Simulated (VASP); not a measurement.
# Bi2S3: single point with PBE

The system is Bi2S3.

```
Bi S
1.0
     5.18610    0.00000    0.00000
    -2.59305    4.49130    0.00000
     0.00000    0.00000    9.80413
Bi S
2 3
Direct
  0.00000 0.00000 0.00000
  0.33333 0.66667 0.00000
  0.00000 0.00000 0.71317
  0.00000 0.00000 0.28683
  0.00000 0.00000 0.50000
```

The cell was generated, and may not be a known phase.

| Item | Value |
| --- | --- |
| Program | VASP 6.6.1 |
| Task | single point |
| Functional | PBE |
| Potentials or basis | VASP PAW PBE potentials, release 64 (Bi_d, S) |
| Cutoff | 500 eV |
| k mesh | 3 × 3 × 2 |
| Occupations | gaussian, width 0.15 eV |
| Spin | no spin polarisation |

```
Pressure               : 0.6 GPa
Largest force          : 0.096 eV/Å
Band gap on the k mesh : zero (bands 24 and 25 overlap by 0.05 eV)
```

Forces in eV/Å, atoms in the order of the input:
```
Bi   0.000  0.000  0.000
Bi   0.000  0.000  0.000
S    0.000  0.000 -0.096
S    0.000  0.000  0.096
S    0.000  0.000  0.000
```

Stress tensor (GPa, compression positive):
```
0.73 0.00 0.00
0.00 0.73 0.00
0.00 0.00 0.32
```

Levels at points of the mesh, in eV from the Fermi level:
```
           k point  band 21  band 22  band 23  band 24  band 25  band 26  band 27  band 28
(0.00, 0.00, 0.00)    -1.74    -1.74    -1.09    -0.10     0.20     0.20     1.69     1.69
(0.00, 0.00, 0.50)    -2.82    -1.38    -1.38     0.08     0.08     0.13     1.57     1.57
```

Wall time 62 s on 1 thread of Intel Xeon 8481C, with other jobs on the host, peak memory 0.33 GiB.

Caveat: the k points lie up to 0.47 Å⁻¹ apart; spin-orbit coupling is left out, which moves the levels of the heavy elements.
